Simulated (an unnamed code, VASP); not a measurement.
Two plane-wave programs on Cd

File INCAR:

```
SYSTEM = Cd
ALGO     = Normal         ! electronic algorithm
EDIFF    = 1E-8           ! SCF threshold, eV
ENCUT    = 520            ! plane-wave cutoff, eV
GGA      = PS             ! functional
ISIF     = 2              ! what is computed and relaxed
ISMEAR   = -1             ! smearing method
LASPH    = .TRUE.         ! aspherical terms in the spheres
LCHARG   = .FALSE.        ! write CHGCAR
LEFG     = .TRUE.       
LREAL    = .FALSE.        ! projectors in reciprocal space
LWAVE    = .FALSE.        ! write WAVECAR
NBANDS   = 19             ! bands
NELM     = 100            ! most SCF steps
PREC     = Accurate       ! precision mode
SIGMA    = 0.03           ! smearing width, eV
```

File KPOINTS:

```
k-points
0
G
  14 14 6
  0 0 0
```

File POSCAR:

```
Cd
1.0
    2.9584748202      0.0000000000      0.0000000000
   -1.4792374101      2.5621143508      0.0000000000
    0.0000000000      0.0000000000      5.8859279300
Cd
2
Direct
    0.3333333333      0.6666666667      0.2500000000
    0.6666666667      0.3333333333      0.7500000000
```

Input for the unnamed code:

```yaml
crystal:
  lattice:
    - [2.9584748202, 0.0, 0.0]
    - [-1.4792374101, 2.5621143508, 0.0]
    - [0.0, 0.0, 5.88592793]
  atoms:
    - { symbol: Cd, position: [0.3333333333, 0.6666666667, 0.25] }
    - { symbol: Cd, position: [0.6666666667, 0.3333333333, 0.75] }
kpoints:
  mp_grid: { grid: [14, 14, 6] }
  band_path:
    path:
      - [0.0, 0.0, 0.0]
      - [0.5, 0.0, 0.0]
      - [0.3333333333, 0.3333333333, 0.0]
      - [0.0, 0.0, 0.0]
      - [0.0, 0.0, 0.5]
      - [0.5, 0.0, 0.5]
      - [0.3333333333, 0.3333333333, 0.5]
      - [0.0, 0.0, 0.5]
      - [0.5, 0.0, 0.5]
    npoints: 14
scf:
  occupations: { method: fermi_dirac, width: 0.03 }
hamiltonian:
  xc: pbesol
  pseudopotentials: { kind: paw }
output:
  forces: true
  stress: true
  eigenvalues: true
  efg: { contact_densities: true }
  populations: true
  bader: true
  dos: { projected: true, de: 0.2, e_range: [-14, 8] }
  write_density: true
  write_potential: true
  elf: true
  volumetric_format: npy
```

Alike in both runs: task electric field gradients; functional PBEsol; k mesh 14 × 14 × 6; occupations fermi-dirac, width 0.03 eV; no spin polarisation.

|  | VASP | unnamed code |
| --- | --- | --- |
| version | VASP 6.6.1 | unnamed code |
| potentials or method | VASP PAW PBE potentials, release 64 (Cd) | PAW with the unnamed code's default frozen-core files, scalar-relativistic |
| plane-wave cutoff (eV) | 520 | 420 |
| valence electrons in the cell | 24 | 40 |

```tsv
	VASP	unnamed code	unnamed code less VASP
pressure (GPa)	-1.9	-2.2	-0.32
traceless stress, the component that is largest in VASP (GPa)	-0.13	0.03	+0.158
size of Vzz on the site where it differs most (V/Å²)	100.7	92.1	-8.56
```

VASP's potentials were made for PBE, not for PBEsol. The functional is the same, so the differences come from potentials, cutoffs and numerics. VASP's potentials hold 24 valence electrons a cell and the unnamed code's 40, so a difference there can come from the potentials and not from the codes.

How long it took:

- unnamed code: 14 s of wall time on 1 thread of an Arm Neoverse V1, started by `dft run input.yaml --threads 1 --pin off --max-ram 2048MiB --backend cpu --events-out ev --progress --plain --runs-dir out`.

Each run was timed once on a shared host, so it is rough. A time includes anything else that the run computed. The unnamed code was a development build.
